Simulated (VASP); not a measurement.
# Lu (Fd-3m) in VASP: notebook

Lu is run at these levels: r2SCAN; tasks: single point, relaxation of cell and atoms.

Everything below comes from runs of VASP 6.6.1. Logs are shortened: lines on timing, memory, paths and dates and some standing lists are left out, and cuts for length are marked.

### 1 The cell of the first run

It takes space group Fd-3m (No. 227, cubic). The conventional cell has a = 5.708 Å, b = 5.708 Å, c = 5.708 Å, α = 90.00°, β = 90.00°, γ = 90.00°. Lu (site symmetry -43m) has 4 Lu at 2.47 Å within 3.3 Å.

This isn't the form of Lu at room conditions, which is hcp.

### 2 Single point, r2SCAN

Contents of POSCAR:

```
Lu
1.0
    0.0000000000      2.8541353415      2.8541353415
    2.8541353415      0.0000000000      2.8541353415
    2.8541353415      2.8541353415      0.0000000000
Lu
2
Direct
    0.0000000000      0.0000000000      0.0000000000
    0.2500000000      0.2500000000      0.2500000000
```

Contents of INCAR.step1:

```
PREC = Accurate
ENCUT = 520
ISMEAR = -1
SIGMA = 0.1
LREAL = F
LASPH = T
NELM = 80
NBANDS = 32
GGA = PE
ALGO = Normal
EDIFF = 1E-4
LWAVE = T
LCHARG = F
```

Contents of INCAR.step2:

```
PREC = Accurate
ENCUT = 520
EDIFF = 1E-6
ISMEAR = -1
SIGMA = 0.1
LREAL = F
LASPH = T
NELM = 80
ALGO = Normal
ISIF = 2
LWAVE = F
LCHARG = F
METAGGA = R2SCAN
LMIXTAU = T
NBANDS = 32
ISTART = 1
```

Contents of KPOINTS:

```
regular mesh
0
Gamma
  6 6 6
```

Potentials or basis: VASP PAW PBE potentials, release 64 (Lu).

On the command line:

```bash
$ cat potpaw_PBE.64/Lu/POTCAR > POTCAR
$ cp INCAR.step1 INCAR
$ mpirun -np 1 vasp_std > vasp.out
$ cp INCAR.step2 INCAR
$ mpirun -np 1 vasp_std > vasp.out
```

OUTCAR:

```text
PREC = Accurate
   ENCUT = 520
   EDIFF = 1E-6
   ISMEAR = -1
   LREAL = F
   LASPH = T
   NELM = 80
   ISIF = 2
   METAGGA = R2SCAN
   ISTART = 1

 ion  position               nearest neighbor table
   1  0.000  0.000  0.000-   2 2.47   2 2.47   2 2.47   2 2.47
   2  0.250  0.250  0.250-   1 2.47   1 2.47   1 2.47   1 2.47

  LATTYP: Found a face centered cubic cell.
 ALAT       =     5.7082706830

  Lattice vectors:

 A1 = (   0.0000000000,   2.8541353415,   2.8541353415)
 A2 = (   2.8541353415,   0.0000000000,   2.8541353415)
 A3 = (   2.8541353415,   2.8541353415,   0.0000000000)

Analysis of symmetry for initial positions (statically):
=====================================================================
 Subroutine PRICEL returns:
 Original cell was already a primitive cell.

 Routine SETGRP: Setting up the symmetry group for a
 face centered cubic supercell.

 Subroutine GETGRP returns: Found 48 space group operations
 (whereof 24 operations were pure point group operations)
 out of a pool of 48 trial point group operations.

The static configuration has the point symmetry T_d .
 The point group associated with its full space group is O_h .

Analysis of symmetry for dynamics (positions and initial velocities):
=====================================================================
 Subroutine PRICEL returns:
 Original cell was already a primitive cell.

 Routine SETGRP: Setting up the symmetry group for a
 face centered cubic supercell.

 Subroutine GETGRP returns: Found 48 space group operations
 (whereof 24 operations were pure point group operations)
 out of a pool of 48 trial point group operations.

The dynamic configuration has the point symmetry T_d .
 The point group associated with its full space group is O_h .

 Subroutine INISYM returns: Found 48 space group operations
 (whereof 24 operations are pure point group operations),
 and found     1 'primitive' translations

----------------------------------------------------------------------------------------

                                     Primitive cell

  volume of cell :      46.5001

  direct lattice vectors                    reciprocal lattice vectors
     0.000000000  2.854135342  2.854135342    -0.175184404  0.175184404  0.175184404
     2.854135342  0.000000000  2.854135342     0.175184404 -0.175184404  0.175184404
     2.854135342  2.854135342  0.000000000     0.175184404  0.175184404 -0.175184404

  length of vectors
     4.036356909  4.036356909  4.036356909     0.303428289  0.303428289  0.303428289

[... 67 lines left out ...]
   LSORBIT =      F    spin-orbit coupling
   LASPH  =      T    aspherical Exc in radial PAW
   ENCUT  =  520.0 eV  38.22 Ry    6.18 a.u.   7.50  7.50  7.50*2*pi/ulx,y,z
   NELM   =     80;   NELMIN=  2; NELMDL=  0     # of ELM steps
   EDIFF  = 0.1E-05   stopping-criterion for ELM
   LREAL  =      F    real-space projection
   EDIFFG = 0.1E-04   stopping-criterion for IOM
   NSW    =      0    number of steps for IOM
   IBRION =     -1    ionic relax: 0-MD 1-quasi-New 2-CG
   NFREE  =      0    steps in history (QN), initial steepest desc. (CG)
   ISIF   =      2    stress and relaxation
   ISYM   =      2    0-nonsym 1-usesym 2-fastsym
   POTIM  = 0.5000    time-step for ionic-motion
   TEBEG  =    0.0;   TEEND  =   0.0 temperature during run
   PSTRESS=    0.0 pullay stress
   NELECT =      50.0000    total number of electrons
   NUPDOWN=      -1.0000    fix difference up-down
   EMIN   =  10.00;   EMAX   =-10.00  energy-range for DOS
   EFERMI =   0.00;   METHOD = LEGACY
   ISMEAR =    -1;   SIGMA  =   0.10  broadening in eV -4-tet -1-fermi 0-gaus
   EFERMI_NEDOS =   21; number of points for ismear=-14 and -15
   IALGO  =     38    algorithm
   IMIX   =      4    mixing-type and parameters
     AMIX     =   0.40;   BMIX     =  1.00
     AMIX_MAG =   1.60;   BMIX_MAG =  1.00
  volume/ion in A,a.u.               =      23.25       156.90
  Fermi-wavevector in a.u.,A,eV,Ry     =   1.677182  3.169415 38.272379  2.812940
  Thomas-Fermi vector in A             =   2.761494
   LORBIT       =      0    0 simple, 1 ext, 2 COOP (PROOUT), +10 PAW based schemes
   METAGGA = R2SCAN    functional components
   LHFCALC =     F    Hartree Fock is set to
   AEXX    =    0.0000 exact exchange contribution
   IVDW    =     0    specifies the selected vdW correction
   LEPSILON=     F    determine dielectric tensor
   LRPA    =     F    only Hartree local field effects (RPA)
 non-spin polarized calculation
  energy-cutoff  :      520.00
  volume of cell :       46.50
 maximum number of plane-waves:      1272
   NGX = 15   NGY = 15   NGZ = 15

 number of electron      50.0000023 magnetization

 Free energy of the ion-electron system (eV)
  ---------------------------------------------------
  ext. energy  EPLUGINS =         0.00000000
  ---------------------------------------------------
  free energy    TOTEN  =       -69.93913531 eV

  energy without entropy =      -69.85331869  energy(sigma->0) =      -69.89622700

 E-fermi :   2.7470     XC(G=0): -12.6397

 val. band max:        2.7456002639   @ k =   0.3333   0.1667   0.0000
 cond. band min:       2.7952566344   @ k =   0.3333   0.3333   0.0000
 fundamental gap:      0.0496563705
 Fermi energy:         2.7470252155

 k-point     1 :       0.0000    0.0000    0.0000
  band No.  band energies     occupation
      1     -56.0204      2.00000
      2     -55.0180      2.00000
      3     -26.7024      2.00000
      4     -26.7024      2.00000
      5     -26.7024      2.00000
      6     -24.7952      2.00000
[... 549 lines left out ...]
     31       9.4779      0.00000
     32       9.4780      0.00000

------------------------ aborting loop because EDIFF is reached ----------------------------------------

  FORCE on cell =-STRESS in cart. coord.  units (eV):
  Direction    XX          YY          ZZ          XY          YZ          ZX
  --------------------------------------------------------------------------------------
  -------------------------------------------------------------------------------------
  Total        6.2764296      6.2764296      6.2764296      0.0000000     -0.0000000      0.0000000
  in kB      216.2566954    216.2566954    216.2566954      0.0000000     -0.0000000      0.0000000
  external PRESSURE =     216.2566954 kB  Pullay stress =       0.0000000 kB

 VOLUME and BASIS-vectors are now :
 -----------------------------------------------------------------------------
  energy-cutoff  :      520.00
  volume of cell :       46.50
      direct lattice vectors                 reciprocal lattice vectors
     0.000000000  2.854135342  2.854135342    -0.175184404  0.175184404  0.175184404
     2.854135342  0.000000000  2.854135342     0.175184404 -0.175184404  0.175184404
     2.854135342  2.854135342  0.000000000     0.175184404  0.175184404 -0.175184404

 POSITION                                       TOTAL-FORCE (eV/Angst)
 -----------------------------------------------------------------------------------
      0.00000      0.00000      0.00000         0.000000      0.000000      0.000000
      1.42707      1.42707      1.42707        -0.000000     -0.000000     -0.000000
 -----------------------------------------------------------------------------------
    total drift:                                0.000000     -0.000000      0.000000

  FREE ENERGIE OF THE ION-ELECTRON SYSTEM (eV)
  ---------------------------------------------------
  free  energy   TOTEN  =       -69.9391353116 eV

  energy  without entropy=      -69.8533186897  energy(sigma->0) =      -69.89622700
```

OUTCAR.step1:

```text
PREC = Accurate
   ENCUT = 520
   ISMEAR = -1
   LREAL = F
   LASPH = T
   NELM = 80
[... 769 lines left out ...]
 -----------------------------------------------------------------------------------
      0.00000      0.00000      0.00000         0.000000      0.000000      0.000000
      1.42707      1.42707      1.42707        -0.000000     -0.000000     -0.000000
 -----------------------------------------------------------------------------------
    total drift:                                0.000000     -0.000000      0.000000

  FREE ENERGIE OF THE ION-ELECTRON SYSTEM (eV)
  ---------------------------------------------------
  free  energy   TOTEN  =        -2.8057657139 eV

  energy  without entropy=       -2.7256899351  energy(sigma->0) =       -2.76572782
```

It took 1.9 min on 1 thread of AMD EPYC 7R13 (Zen 3), shared host; peak memory 0.15 GiB.

Results:

- Free energy: -69.9391 eV
- Pressure: 21.6 GPa
- Band gap on the k mesh: zero (bands 25 and 26 overlap by 1.90 eV)

Levels at points of the mesh, in eV from the Fermi level:
```
           k point  band 21  band 22  band 23  band 24  band 25  band 26  band 27  band 28  band 29  band 30
(0.00, 0.00, 0.00)    -5.62    -5.62    -5.62    -0.76    -0.76     1.27     1.27     1.27     4.03     4.03
(0.50, 0.00, 0.00)    -5.64    -5.63    -2.11    -1.63    -0.69    -0.69     1.02     1.02     2.31     6.02
(0.50, 0.50, 0.00)    -5.66    -5.66    -2.56    -2.56     1.21     1.21     1.41     1.41     3.34     3.34
```

Caveat: the cell stands under pressure; the PAW data sets were made with another functional, which shifts forces and pressure a little; spin-orbit coupling is left out, which moves the levels of the heavy elements.

### 3 Single point, r2SCAN

This run uses another cell than the first one, of 19.27 Å³/atom.

Contents of POSCAR:

```
Lu
1.0
    0.0000000000      2.6807558896      2.6807558896
    2.6807558896      0.0000000000      2.6807558896
    2.6807558896      2.6807558896      0.0000000000
Lu
2
Direct
    0.0000000000      0.0000000000      0.0000000000
    0.2500000000      0.2500000000      0.2500000000
```

Contents of INCAR.step1:

```
SYSTEM = Lu
PREC = Accurate
ENCUT = 520
ISMEAR = -1
SIGMA = 0.1
LREAL = .False.
LASPH = .True.
NELM = 60
NBANDS = 32
GGA = PE
ALGO = Normal
EDIFF = 1E-4
LWAVE = .True.
LCHARG = .False.
```

Contents of INCAR.step2:

```
SYSTEM = Lu
PREC = Accurate
ENCUT = 520
EDIFF = 1E-6
ISMEAR = -1
SIGMA = 0.1
LREAL = .False.
LASPH = .True.
NELM = 60
ALGO = Normal
ISIF = 2
LWAVE = .False.
LCHARG = .True.
METAGGA = R2SCAN
LMIXTAU = .True.
LELF = .True.
LVHAR = .True.
NBANDS = 32
ISTART = 1
```

Contents of KPOINTS:

```
Automatic mesh
0
Gamma
  6 6 6
  0 0 0
```

Potentials or basis: VASP PAW PBE potentials, release 64 (Lu).

On the command line:

```bash
$ cat potpaw_PBE.64/Lu/POTCAR > POTCAR
$ cp INCAR.step1 INCAR
$ mpirun -np 1 vasp_std > vasp.out
$ cp INCAR.step2 INCAR
$ mpirun -np 1 vasp_std > vasp.out
```

Wall time 68 s (1 thread of Intel Xeon 8481C, shared host); peak memory 0.18 GiB.

Results (log left out):

```yaml
Free_energy: -68.4175 eV
Pressure: 44.4 GPa
Band_gap_on_the_k_mesh: zero (bands 25 and 26 overlap by 2.22 eV)
```

Levels at points of the mesh, in eV from the Fermi level:
```
           k point  band 21  band 22  band 23  band 24  band 25  band 26  band 27  band 28  band 29  band 30
(0.00, 0.00, 0.00)    -5.72    -5.72    -5.72    -1.40    -1.40     1.44     1.44     1.44     4.98     4.98
(0.50, 0.00, 0.00)    -5.75    -5.73    -2.01    -1.80    -1.14    -1.14     0.86     0.86     3.29     7.36
(0.50, 0.50, 0.00)    -5.77    -5.77    -3.31    -3.31     1.07     1.07     2.74     2.74     3.52     3.52
```

Caveat: the cell stands under pressure; the PAW data sets were made with another functional, which shifts forces and pressure a little; spin-orbit coupling is left out, which moves the levels of the heavy elements.

### 4 Relaxation of cell and atoms, r2SCAN

This run uses another cell than the first one, of 38.27 Å³/atom.

Contents of POSCAR:

```
Lu
1.0
    0.0000000000      3.3700000000      3.3700000000
    3.3700000000      0.0000000000      3.3700000000
    3.3700000000      3.3700000000      0.0000000000
Lu
2
Direct
    0.0000000000      0.0000000000      0.0000000000
    0.2500000000      0.2500000000      0.2500000000
```

Contents of INCAR.step1:

```
ALGO = Normal
EDIFF = 1E-4
ENCUT = 600
GGA = PE
ISMEAR = -1
LASPH = True
LCHARG = False
LREAL = False
LWAVE = True
NELM = 100
PREC = Accurate
SIGMA = 0.1
```

Contents of INCAR.step2:

```
ALGO = Normal
EDIFF = 1E-6
EDIFFG = -0.01
ENCUT = 600
IBRION = 2
ISIF = 3
ISMEAR = -1
ISTART = 1
LASPH = True
LCHARG = False
LMIXTAU = True
LREAL = False
LWAVE = False
METAGGA = R2SCAN
NELM = 100
NSW = 80
PREC = Accurate
SIGMA = 0.1
```

Contents of KPOINTS:

```
k-points
0
Gamma
  6 6 6
```

On the command line:

```bash
$ cat potpaw_PBE.64/Lu/POTCAR > POTCAR
$ cp INCAR.step1 INCAR
$ mpirun -np 1 vasp_std > vasp.out
$ cp INCAR.step2 INCAR
$ mpirun -np 1 vasp_std > vasp.out
```

It took 24 min on 1 thread of Intel Xeon 6975P-C (Granite Rapids), shared host; peak memory 0.3 GiB.

The run converged. Its results:

* Free energy: -71.7466 eV
* Relaxed volume: 50.19 Å³/atom
* Relaxed cell: a = 5.216 Å, b = 5.216 Å, c = 5.216 Å, α = 60.00°, β = 60.00°, γ = 60.00°
* Space group after relaxing (to 0.1 Å): Fd-3m (No. 227)
* Energy gained by relaxing: 100.4 meV/atom
* Ionic steps: 6
* Pressure after relaxing: 0.0 GPa
* Band gap on the k mesh: zero (bands 25 and 26 overlap by 1.15 eV)

The path:
```csv
step,energy change (eV),largest force (eV/Å),pressure (GPa),volume (Å³)
1,0.0000,0.0000,2.26,76.55
2,-0.0876,0.0000,2.10,82.68
3,-0.1841,0.0000,0.25,93.74
4,-0.1917,0.0000,0.55,95.54
5,-0.2003,0.0000,0.13,99.21
6,-0.2009,0.0000,-0.02,100.37
```

Final structure:
```
CELL_PARAMETERS angstrom
0.00000 3.68861 3.68861
3.68861 0.00000 3.68861
3.68861 3.68861 0.00000
ATOMIC_POSITIONS crystal
Lu 0.00000 0.00000 0.00000
Lu 0.25000 0.25000 0.25000
```

Levels at points of the mesh, in eV from the Fermi level:
```
           k point  band 21  band 22  band 23  band 24  band 25  band 26  band 27  band 28
(0.00, 0.00, 0.00)    -6.16    -6.15    -4.76     0.43     0.43     0.44     0.44     0.44
(0.50, 0.00, 0.00)    -6.16    -6.16    -3.04    -1.17     0.31     0.31     0.32     0.69
(0.50, 0.50, 0.00)    -6.17    -6.17    -1.63    -1.63    -0.57    -0.57     0.85     0.85
```

Caveat: the volume moved by over 15 % at a fixed basis, so the end points are rough; the PAW data sets were made with another functional, which shifts forces and pressure a little; spin-orbit coupling is left out, which moves the levels of the heavy elements.

### 5 Relaxation of cell and atoms, r2SCAN, target pressure 20 GPa, at which the enthalpy is minimised

This run uses another cell than the first one, of 38.27 Å³/atom.

POSCAR is that of step 4.

Contents of INCAR.step1:

```
PREC = Accurate
ENCUT = 600
ISMEAR = -1
SIGMA = 0.1
LREAL = F
LASPH = T
NELM = 100
GGA = PE
ALGO = Normal
EDIFF = 1E-4
LWAVE = T
LCHARG = F
```

Contents of INCAR.step2:

```
PREC = Accurate
ENCUT = 600
EDIFF = 1E-6
ISMEAR = -1
SIGMA = 0.1
LREAL = F
LASPH = T
NELM = 100
ALGO = Normal
ISIF = 3
LWAVE = F
LCHARG = F
METAGGA = R2SCAN
LMIXTAU = T
IBRION = 2
NSW = 80
EDIFFG = -0.01
PSTRESS = 200.0
ISTART = 1
```

Contents of KPOINTS:

```
Automatic mesh
0
Gamma
  6 6 6
```

On the command line:

```bash
$ cat potpaw_PBE.64/Lu/POTCAR > POTCAR
$ cp INCAR.step1 INCAR
$ mpirun -np 1 vasp_std > vasp.out
$ cp INCAR.step2 INCAR
$ mpirun -np 1 vasp_std > vasp.out
```

Wall time 34 min (1 thread of Intel Xeon 6975P-C (Granite Rapids), shared host); peak memory 0.32 GiB.

The run converged. Its results:

| Item | Value |
| --- | --- |
| Free energy | -70.1563 eV |
| Relaxed volume | 24.06 Å³/atom |
| Relaxed cell | a = 4.083 Å, b = 4.083 Å, c = 4.083 Å, α = 60.00°, β = 60.00°, γ = 60.00° |
| Space group after relaxing (to 0.1 Å) | Fd-3m (No. 227) |
| Energy change on relaxing (the run minimises the enthalpy) | +694.8 meV/atom |
| Ionic steps | 26 |
| Pressure after relaxing | 19.9 GPa |
| Band gap on the k mesh | zero (bands 25 and 26 overlap by 1.81 eV) |

The path:
| step | energy change (eV) | largest force (eV/Å) | pressure (GPa) | volume (Å³) |
| --- | --- | --- | --- | --- |
| 1 | 0.0000 | 0.0000 | 2.26 | 76.55 |
| 2 | 3.1165 | 0.0000 | 43.28 | 38.54 |
| 3 | 1.4230 | 0.0000 | 20.55 | 47.85 |
| 4 | 1.3620 | 0.0000 | 19.74 | 48.34 |
| 5 | 1.3623 | 0.0000 | 19.64 | 48.34 |
| 6 | 1.3632 | 0.0000 | 19.72 | 48.33 |
| 7 | 1.3632 | 0.0000 | 19.71 | 48.33 |
| 8 | 1.3632 | 0.0000 | 19.71 | 48.33 |
| 9 | 1.3632 | 0.0000 | 19.71 | 48.33 |
| 10 | 1.3633 | 0.0000 | 19.73 | 48.33 |
| 11 | 1.3634 | 0.0000 | 19.78 | 48.33 |
| 12 | 1.3636 | 0.0000 | 19.63 | 48.33 |
| 13 | 1.3640 | 0.0000 | 19.61 | 48.32 |
| 14 | 1.3649 | 0.0000 | 19.75 | 48.32 |
| 15 | 1.3665 | 0.0000 | 18.98 | 48.30 |
| 16 | 1.3699 | 0.0000 | 19.91 | 48.28 |
| 17 | 1.3702 | 0.0000 | 19.70 | 48.27 |
| 18 | 1.3708 | 0.0000 | 19.77 | 48.27 |
| 19 | 1.3722 | 0.0000 | 19.80 | 48.26 |
| 20 | 1.3748 | 0.0000 | 19.45 | 48.24 |
| 21 | 1.3801 | 0.0000 | 19.84 | 48.19 |
| 22 | 1.3823 | 0.0000 | 19.57 | 48.18 |
| 23 | 1.3866 | 0.0000 | 19.91 | 48.14 |
| 24 | 1.3878 | 0.0000 | 19.92 | 48.13 |
| 25 | 1.3883 | 0.0000 | 19.85 | 48.13 |
| 26 | 1.3895 | 0.0000 | 19.95 | 48.12 |

Final structure:
```xyz
2
Lattice="0.0000 2.8868 2.8868 2.8868 0.0000 2.8868 2.8868 2.8868 0.0000" Properties=species:S:1:pos:R:3 pbc="T T T"
Lu    0.0000    0.0000    0.0000
Lu    1.4434    1.4434    1.4434
```

Levels at points of the mesh, in eV from the Fermi level:
```csv
k point,band 23,band 24,band 25,band 26,band 27,band 28
"(0.00, 0.00, 0.00)",-5.57,-0.62,-0.62,1.28,1.28,1.28
"(0.50, 0.00, 0.00)",-2.13,-1.53,-0.57,-0.57,1.07,1.07
"(0.50, 0.50, 0.00)",-2.39,-2.39,1.24,1.24,1.27,1.27
```

Caveat: the cell is relaxed towards a set pressure, so the run minimises the enthalpy, not the energy; the volume moved by over 15 % at a fixed basis, so the end points are rough; the PAW data sets were made with another functional, which shifts forces and pressure a little; spin-orbit coupling is left out, which moves the levels of the heavy elements.

### 6 The runs side by side

| task | cell | cutoff (eV) | gap on the mesh (eV) | pressure (GPa) |
| --- | --- | --- | --- | --- |
| single point | a = 4.036 Å, angles 60.0°, 2 atoms | 520 | none | 21.6 |
| single point | a = 3.791 Å, angles 60.0°, 2 atoms | 520 | none | 44.4 |
| relaxation of cell and atoms | relaxed from a = 4.766 Å, angles 60.0°, 2 atoms | 600 | none | 0.0 |
| relaxation of cell and atoms | relaxed to 20 GPa from a = 4.766 Å, angles 60.0°, 2 atoms | 600 | none | 19.9 |

Alike in all rows: level r2SCAN; potentials or basis VASP PAW PBE potentials, release 64 (Lu); no spin polarisation; k mesh 6 × 6 × 6; smearing fermi-dirac 0.1 eV.

Caveats: the PAW data sets were made with another functional, which shifts forces and pressure a little; spin-orbit coupling is left out, which moves the levels of the heavy elements; the cell stands under pressure (at least some runs); the volume moved by over 15 % at a fixed basis, so the end points are rough (at least some runs); the cell is relaxed towards a set pressure, so the run minimises the enthalpy, not the energy (at least some runs).

Absolute energies hang on the potentials; compare differences alone.

The gap in the log of VASP goes by the Fermi energy; the results here count the filled bands.